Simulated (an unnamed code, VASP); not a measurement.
**Sc2SbP3 in VASP and in the unnamed code**

File INCAR:

```
SYSTEM = Sc2SbP3
  ALGO = Normal
  EDIFF = 1E-6
  ENCUT = 520
  GGA = PE
  ISIF = 2
  ISMEAR = 0
  LASPH = .TRUE.
  LCHARG = .FALSE.
  LREAL = .FALSE.
  LWAVE = .FALSE.
  NBANDS = 30
  NELM = 60
  PREC = Accurate
  SIGMA = 0.1
```

Contents of KPOINTS:

```
k-points
0
G
  6 6 6
  0 0 0
```

The input POSCAR:

```
Sc2SbP3
1.0
    2.8496572100      1.6452503600      4.6944419100
   -2.8496572100      1.6452503600      4.6944419100
    0.0000000000     -3.2905007200      4.6944419100
Sc Sb P
2 1 3
Direct
    0.3777274200      0.3777274200      0.3777274200
    0.6222725800      0.6222725800      0.6222725800
    0.0000000000      0.0000000000      0.0000000000
    0.0000000000      0.5000000000      0.0000000000
    0.0000000000      0.0000000000      0.5000000000
    0.5000000000      0.0000000000      0.0000000000
```

Input for the unnamed code:

```yaml
crystal:
  lattice:
    - [2.84965721, 1.64525036, 4.69444191]
    - [-2.84965721, 1.64525036, 4.69444191]
    - [0.0, -3.29050072, 4.69444191]
  atoms:
    - { symbol: Sc, position: [0.37772742, 0.37772742, 0.37772742] }
    - { symbol: Sc, position: [0.62227258, 0.62227258, 0.62227258] }
    - { symbol: Sb, position: [0.0, 0.0, 0.0] }
    - { symbol: P, position: [0.0, 0.5, 0.0] }
    - { symbol: P, position: [0.0, 0.0, 0.5] }
    - { symbol: P, position: [0.5, 0.0, 0.0] }
basis:
  ecutwfc: 420
kpoints:
  mp_grid: { grid: [6, 6, 6] }
hamiltonian:
  xc: pbe
scf:
  occupations: { method: gaussian, width: 0.1 }
  lower_state_search: "off"
output:
  forces: true
  stress: true
  eigenvalues: true
```

Change from the starting cell: species swapped into the Ho2AlFe3 type (R-3m, No. 166).

Alike in both runs: task single point; functional PBE; k mesh 6 × 6 × 6; occupations gaussian, width 0.1 eV; no spin polarisation.

```csv
,VASP,unnamed code
version,VASP 6.6.1,unnamed code
potentials or method,"VASP PAW PBE potentials, release 64 (Sc_sv, Sb, P)","scalar-relativistic, plane waves, PAW"
plane-wave cutoff (eV),520,420
valence electrons in the cell,42,52
```

VASP gave:

- gap on the k mesh at the Fermi level (eV): none
- pressure (GPa): -7.6
- traceless stress, the component that is largest in VASP (GPa): 1.85
- rms of the force components (eV/Å): 0.046

Estimate the unnamed code's values.

gap on the k mesh at the Fermi level (eV): none; pressure (GPa): -7.6; traceless stress, the component that is largest in VASP (GPa): 1.87; rms of the force components (eV/Å): 0.046.

Atom by atom the forces differ by 0.000 eV/Å (rms over components). A gap of «none» marks a metal or a gap that the smearing closes. With one functional, cell and mesh, what is left measures potentials, basis and numerics. VASP's potentials hold 42 valence electrons a cell and the unnamed code's 52, so a difference there can come from the potentials and not from the codes.

Spin-orbit coupling is off throughout.

How long it took:

- unnamed code: 8.7 s of wall time on 1 thread of an Arm Neoverse V1, started by `dft run input.yaml --threads 1 --pin off --max-ram 2560MiB --backend cpu --events-out ev --progress --plain --runs-dir out`.

Each time is that of a single run on a host shared with other jobs, which can slow it. A time includes anything else that the run computed. The unnamed code was a development build. These times show the scale of the cost.
